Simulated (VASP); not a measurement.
# Ga5O8 (a cell with a defect) in VASP: notebook, part 2 of 2

VASP 6.6.1. The steps go on from the part before.

## Step 3: Single point, PBE, collinear spin

The input, INCAR:

```
  ALGO = Normal
  EDIFF = 1E-6
  ENCUT = 520
  GGA = PE
  GGA_COMPAT = False
  ISIF = 2
  ISMEAR = -1
  ISPIN = 2
  LASPH = True
  LCHARG = True
  LELF = True
  LORBIT = 11
  LREAL = Auto
  LVHAR = True
  LWAVE = False
  MAGMOM = 0 0 0 0 0 0 0 0 0 0 0 0 0 0 0 0 0.01 0 0.77 0.04 0.01 0.03 0 0.01 0 0.02 0.05 0 0 0 0 0.01 0.01 0 0 0 0 0.01 0.02
  NBANDS = 198
  NELECT = 341.0
  NELM = 200
  NUPDOWN = 1.0
  PREC = Accurate
  SIGMA = 0.01
```

The input, KPOINTS:

```
k-points
0
Gamma
  1 1 1
```

The input, POSCAR:

```
Ga5O8
1.0
    2.5289754500      1.4601046700      4.5413080100
   -5.0579508900      2.9202093400      9.0826160100
    0.0000000000     -5.8404185800      9.0826160400
Ga O
15 24
Direct
    0.8286329726      0.4220765466      0.4203869488
    0.1344921936      0.0648318781      0.0779484090
    0.3229243088      0.1848813224      0.1823669727
    0.8509977384      0.4271054495      0.9347244585
    0.6439190178      0.3262833949      0.8205042013
    0.1503918749      0.0677528048      0.5728846668
    0.3622852920      0.1841960568      0.6681941437
    0.8614944315      0.9391659530      0.4202308784
    0.6533267811      0.8237904006      0.3160958210
    0.1518815867      0.5733358957      0.0711419646
    0.3724295049      0.6506140819      0.1951996013
    0.8492900250      0.9325174810      0.9257322083
    0.6367252241      0.8242178603      0.8253177578
    0.1306445243      0.5744337693      0.5798996239
    0.3553525874      0.6774237323      0.6769586851
    0.7413830731      0.2142169061      0.0359595968
    0.4522991275      0.0228162337      0.3781688276
    0.0743757879      0.3771301033      0.2232265149
    0.1973257372      0.2854562997      0.4874372177
    0.9709221365      0.1222193059      0.2582552746
    0.5408818770      0.4932374874      0.1079645000
    0.7592249069      0.2088525914      0.5417723194
    0.4455386674      0.0231891045      0.8799725667
    0.0524948393      0.3701228424      0.7320374529
    0.2499680600      0.2891431963      0.9624550222
    0.9489415481      0.1312035037      0.7737864369
    0.5488827079      0.4804850712      0.6213236514
    0.7464265134      0.7138237215      0.0374042603
    0.4232481364      0.5250766969      0.3947820560
    0.0615502436      0.8598887474      0.2291005227
    0.2504850850      0.7917863810      0.4641219444
    0.9420432466      0.6281279342      0.2740936770
    0.5628132326      0.9766897615      0.1174888039
    0.7435306654      0.7184616613      0.5389057321
    0.4476878507      0.5237058724      0.8745162408
    0.0466018234      0.8714977593      0.7275006711
    0.2436105999      0.7926342730      0.9534652192
    0.9441555124      0.6327270038      0.7714796666
    0.5525262499      0.9823753590      0.6184160959
```

Potentials or basis: VASP PAW PBE potentials, release 64 (Ga_d, O).

On the command line:

```
> cat potpaw_PBE.64/Ga_d/POTCAR potpaw_PBE.64/O/POTCAR > POTCAR
> mpirun -np 1 vasp_gam > vasp.out
```

OUTCAR:

```text
EDIFF = 1E-6
   ENCUT = 520
   GGA = PE
   ISIF = 2
   ISMEAR = -1
   ISPIN = 2
   LASPH = True
   LORBIT = 11
   LREAL = Auto
   NELECT = 341.0
   NELM = 200
   NUPDOWN = 1.0
   PREC = Accurate

 ion  position               nearest neighbor table
   1  0.829  0.422  0.420-  29 1.93  19 1.95  18 1.95  27 2.04  22 2.05  32 2.08
   2  0.134  0.065  0.078-  16 1.93  20 1.94  23 1.95  30 1.98  33 2.15  25 2.29   8 2.86   3 2.90

   3  0.323  0.185  0.182-  18 1.88  20 1.95  16 1.98  17 2.04  25 2.15  33 2.17   2 2.90
   4  0.851  0.427  0.935-  21 1.86  25 1.89  38 2.04  24 2.11  35 2.13  16 2.19   5 2.89
   5  0.644  0.326  0.821-  25 1.91  26 1.94  27 1.98  35 2.04  24 2.07  16 2.16   4 2.89
   6  0.150  0.068  0.573-  22 1.87  17 1.93  36 1.98  39 2.06  19 2.10  26 2.13   7 2.89
   7  0.362  0.184  0.668-  22 1.86  24 1.95  19 2.06  23 2.07  39 2.07  26 2.11   6 2.89
   8  0.861  0.939  0.420-  20 1.89  31 1.92  39 1.95  17 2.08  30 2.15  34 2.26   2 2.86
   9  0.653  0.824  0.316-  32 1.92  31 1.93  33 1.96  30 2.03  17 2.10  34 2.22
  10  0.152  0.573  0.071-  18 1.92  28 1.94  21 1.96  35 1.96  32 2.09  37 2.17  11 2.84
  11  0.372  0.651  0.195-  29 1.88  21 1.92  28 1.96  30 2.01  32 2.09  10 2.84
  12  0.849  0.933  0.926-  37 1.87  33 1.90  26 1.98  23 2.06  36 2.09  28 2.21  13 2.86
  13  0.637  0.824  0.825-  37 1.88  38 1.94  39 2.03  23 2.07  36 2.08  28 2.16  12 2.86
  14  0.131  0.574  0.580-  29 1.87  34 1.90  24 1.99  38 2.03  27 2.09  31 2.23  15 2.84
  15  0.355  0.677  0.677-  34 1.90  36 1.95  35 1.96  27 2.05  38 2.08  31 2.15  14 2.84
  16  0.741  0.214  0.036-   2 1.93   3 1.98   5 2.16   4 2.19
  17  0.452  0.023  0.378-   6 1.93   3 2.04   8 2.08   9 2.10
  18  0.074  0.377  0.223-   3 1.88  10 1.92   1 1.95
[... 7 lines left out ...]
  26  0.949  0.131  0.774-   5 1.94  12 1.98   7 2.11   6 2.13
  27  0.549  0.480  0.621-   5 1.98   1 2.04  15 2.05  14 2.09
  28  0.746  0.714  0.037-  10 1.94  11 1.96  13 2.16  12 2.21
  29  0.423  0.525  0.395-  14 1.87  11 1.88   1 1.93
  30  0.062  0.860  0.229-   2 1.98  11 2.01   9 2.03   8 2.15
  31  0.250  0.792  0.464-   8 1.92   9 1.93  15 2.15  14 2.23
  32  0.942  0.628  0.274-   9 1.92   1 2.08  10 2.09  11 2.09
  33  0.563  0.977  0.117-  12 1.90   9 1.96   2 2.15   3 2.17
  34  0.744  0.718  0.539-  14 1.90  15 1.90   9 2.22   8 2.26
  35  0.448  0.524  0.875-  15 1.96  10 1.96   5 2.04   4 2.13
  36  0.047  0.871  0.728-  15 1.95   6 1.98  13 2.08  12 2.09
  37  0.244  0.793  0.953-  12 1.87  13 1.88  10 2.17
  38  0.944  0.633  0.771-  13 1.94  14 2.03   4 2.04  15 2.08
  39  0.553  0.982  0.618-   8 1.95  13 2.03   6 2.06   7 2.07

  LATTYP: Found a base centered monoclinic cell.
 ALAT       =    14.7964817495
 B/A-ratio  =     0.6836693984
 C/A-ratio  =     0.3648959286
 COS(beta)  =    -0.0893299994

  Lattice vectors:

 A1 = (   7.5869263400,  -1.4601046700,  -4.5413080000)
 A2 = (   2.5289754500,   7.3005232500,  -4.5413080300)
 A3 = (   2.5289754500,   1.4601046700,   4.5413080100)

Analysis of symmetry for initial positions (statically):
=====================================================================
 Subroutine PRICEL returns:
 Original cell was already a primitive cell.

 Routine SETGRP: Setting up the symmetry group for a
 base centered monoclinic supercell.

 Subroutine GETGRP returns: Found  1 space group operations
 (whereof  1 operations were pure point group operations)
 out of a pool of  4 trial point group operations.

The static configuration has the point symmetry C_1 .

Analysis of symmetry for dynamics (positions and initial velocities):
=====================================================================
[... 188 lines left out ...]
   EFERMI =   0.00;   METHOD = LEGACY
   ISMEAR =    -1;   SIGMA  =   0.01  broadening in eV -4-tet -1-fermi 0-gaus
   EFERMI_NEDOS =   21; number of points for ismear=-14 and -15
   IALGO  =     38    algorithm
   IMIX   =      4    mixing-type and parameters
     AMIX     =   0.40;   BMIX     =  1.00
     AMIX_MAG =   1.60;   BMIX_MAG =  1.00
  volume/ion in A,a.u.               =      10.32        69.64
  Fermi-wavevector in a.u.,A,eV,Ry     =   1.549123  2.927419 32.651036  2.399783
  Thomas-Fermi vector in A             =   2.653975
   LORBIT       =     11    0 simple, 1 ext, 2 COOP (PROOUT), +10 PAW based schemes
   GGA     = PE    functional components
   LHFCALC =     F    Hartree Fock is set to
   AEXX    =    0.0000 exact exchange contribution
   IVDW    =     0    specifies the selected vdW correction
   LEPSILON=     F    determine dielectric tensor
   LRPA    =     F    only Hartree local field effects (RPA)
 spin polarized calculation
  energy-cutoff  :      520.00
  volume of cell :      402.46
 maximum number of plane-waves:      5405
   NGX = 21   NGY = 41   NGZ = 41

 number of electron     341.0000008 magnetization       0.9999999

 Free energy of the ion-electron system (eV)
  ---------------------------------------------------
  ext. energy  EPLUGINS =         0.00000000
  ---------------------------------------------------
  free energy    TOTEN  =      -215.94059772 eV

  energy without entropy =     -215.94055430  energy(sigma->0) =     -215.94057601

 E-fermi :   4.1488     XC(G=0): -11.7551

 val. band max:        4.0650753403   @ k =   0.0000   0.0000   0.0000
 cond. band min:       4.2324748554   @ k =   0.0000   0.0000   0.0000
 fundamental gap:      0.1673995151
 Fermi energy:         4.2276277975

 spin component 1

 k-point     1 :       0.0000    0.0000    0.0000
  band No.  band energies     occupation
      1     -15.0774      1.00000
      2     -14.3218      1.00000
      3     -14.2090      1.00000
      4     -14.1253      1.00000
      5     -14.0971      1.00000
      6     -13.9574      1.00000
[... 174 lines left out ...]
    181      10.3218      0.00000
    182      10.4286      0.00000
 Fermi energy:         4.1487750975

 spin component 2

 k-point     1 :       0.0000    0.0000    0.0000
  band No.  band energies     occupation
      1     -15.0359      1.00000
      2     -14.2751      1.00000
      3     -14.1624      1.00000
      4     -14.0846      1.00000
      5     -14.0612      1.00000
      6     -13.8889      1.00000
[... 174 lines left out ...]
    181      10.3281      0.00000
    182      10.4430      0.00000
 [bands above 182 left out]

------------------------ aborting loop because EDIFF is reached ----------------------------------------

  FORCE on cell =-STRESS in cart. coord.  units (eV):
  Direction    XX          YY          ZZ          XY          YZ          ZX
  --------------------------------------------------------------------------------------
  -------------------------------------------------------------------------------------
  Total       23.5461739     29.5225558     25.4868265     -5.8938787     -2.9430942     -1.3292025
  in kB       93.7368018    117.5286467    101.4624972    -23.4634019    -11.7163934     -5.2915260
  external PRESSURE =     104.2426486 kB  Pullay stress =       0.0000000 kB

 VOLUME and BASIS-vectors are now :
 -----------------------------------------------------------------------------
  energy-cutoff  :      520.00
  volume of cell :      402.46
      direct lattice vectors                 reciprocal lattice vectors
     2.528975450  1.460104670  4.541308010     0.197708523  0.114147069  0.073400291
    -5.057950890  2.920209340  9.082616010    -0.098854261  0.057073535  0.036700146
     0.000000000 -5.840418580  9.082616040    -0.000000000 -0.114147069  0.036700146

 POSITION                                       TOTAL-FORCE (eV/Angst)
 -----------------------------------------------------------------------------------
     -0.03925     -0.01279     11.41485        -0.004398      0.013819      0.009827
      0.01221     -0.06956      1.90759        -0.006723      0.024728     -0.010080
     -0.11845     -0.05370      4.80207        -0.012284     -0.000694      0.022066
     -0.00813     -2.96940     16.23362         0.011822     -0.020413      0.003707
     -0.02187     -2.89908     13.34007        -0.000759     -0.005761     -0.019372
      0.03765     -2.92845      6.50164        -0.005255     -0.000152     -0.018496
[... 31 lines left out ...]
     -0.81256     -1.27950     17.04157        -0.008246     -0.004103      0.002581
     -3.57148      0.06368     17.04857         0.007892     -0.001224     -0.004346
 -----------------------------------------------------------------------------------
    total drift:                                0.002989      0.011320      0.000402

  FREE ENERGIE OF THE ION-ELECTRON SYSTEM (eV)
  ---------------------------------------------------
  free  energy   TOTEN  =      -215.9405977161 eV

  energy  without entropy=     -215.9405543012  energy(sigma->0) =     -215.94057601

 total charge

# of ion       s       p       d       tot
------------------------------------------
    1        0.660   0.729  10.259  11.648
    2        0.687   0.727  10.232  11.646
    3        0.665   0.710  10.231  11.606
    4        0.679   0.724  10.236  11.639
    5        0.673   0.728  10.244  11.644
    6        0.681   0.748  10.252  11.681
[... 31 lines left out ...]
   38        1.555   3.515   0.000   5.070
   39        1.554   3.506   0.000   5.061
--------------------------------------------------
tot         47.438  95.151 153.648 296.238

 magnetization (x)

# of ion       s       p       d       tot
------------------------------------------
    1       -0.004  -0.005  -0.000  -0.009
    2       -0.001  -0.000   0.001  -0.000
    3       -0.001  -0.001   0.000  -0.002
    4       -0.001  -0.001   0.001  -0.001
    5       -0.000  -0.001   0.000  -0.001
    6       -0.003  -0.004   0.002  -0.005
[... 31 lines left out ...]
   38       -0.000   0.002   0.000   0.002
   39       -0.000   0.007   0.000   0.007
--------------------------------------------------
tot         -0.006   0.826   0.011   0.831
```

It took 14 min on 1 thread of Oxide Virtual Turin-like, shared host; peak memory 0.71 GiB.

Results:

| Quantity | Value |
| --- | --- |
| Free energy | -215.9406 eV |
| Largest force | 0.047 eV/Å |
| Net moment | 1.00 μB per cell |
| Site moments | Ga -0.01, -0.00, +0.00 (each value once); O +0.00, -0.00, +0.08, +0.47, +0.02, +0.04, +0.06, +0.01 (each value once) μB |
| Valence electrons inside the program's atomic spheres | Ga 11.65, 11.61, 11.64, 11.68, 11.62, 11.63, 11.69, 11.70, 11.66 (each value once); O 5.06, 5.07, 4.94, 5.08, 5.10, 5.05 (each value once) |

Forces in eV/Å, atoms in the order of the input:
```
Ga  -0.004  0.014  0.010
Ga  -0.007  0.025 -0.010
Ga  -0.012 -0.001  0.022
Ga   0.012 -0.020  0.004
Ga  -0.001 -0.006 -0.019
Ga  -0.005  0.000 -0.018
Ga   0.008  0.007  0.028
Ga  -0.003 -0.021  0.004
Ga   0.003 -0.015 -0.009
Ga  -0.004  0.005 -0.019
Ga   0.000  0.002  0.001
Ga   0.012  0.000  0.007
Ga   0.013 -0.006 -0.014
Ga  -0.003  0.007 -0.020
Ga  -0.005  0.008  0.004
O   -0.006  0.000 -0.009
O    0.004  0.006 -0.005
O    0.011 -0.012 -0.016
O    0.007  0.035  0.025
O   -0.039 -0.013  0.023
O    0.024 -0.017  0.022
O   -0.009  0.009 -0.018
O   -0.014 -0.001 -0.002
O   -0.005 -0.004  0.008
O    0.021 -0.001 -0.010
O   -0.002 -0.007 -0.001
O    0.014  0.010 -0.001
O   -0.013  0.016  0.006
O    0.005 -0.005 -0.020
O    0.012  0.005 -0.001
O    0.013 -0.011  0.004
O   -0.007 -0.016 -0.001
O   -0.013  0.002  0.003
O   -0.013  0.024  0.009
O   -0.007  0.002  0.001
O    0.003  0.002  0.002
O    0.012 -0.017  0.015
O   -0.008 -0.004  0.003
O    0.008 -0.001 -0.004
```

Caveat: the k points lie up to 1.17 Å⁻¹ apart, too coarse for converged energies, forces and pressures; the cell carries a net charge on a neutralising background, which shifts energy and pressure; the cell is charged against a uniform background, so pressure and absolute levels hang on convention; the total moment is fixed, so each spin has its own Fermi level and the state may be an excited one.
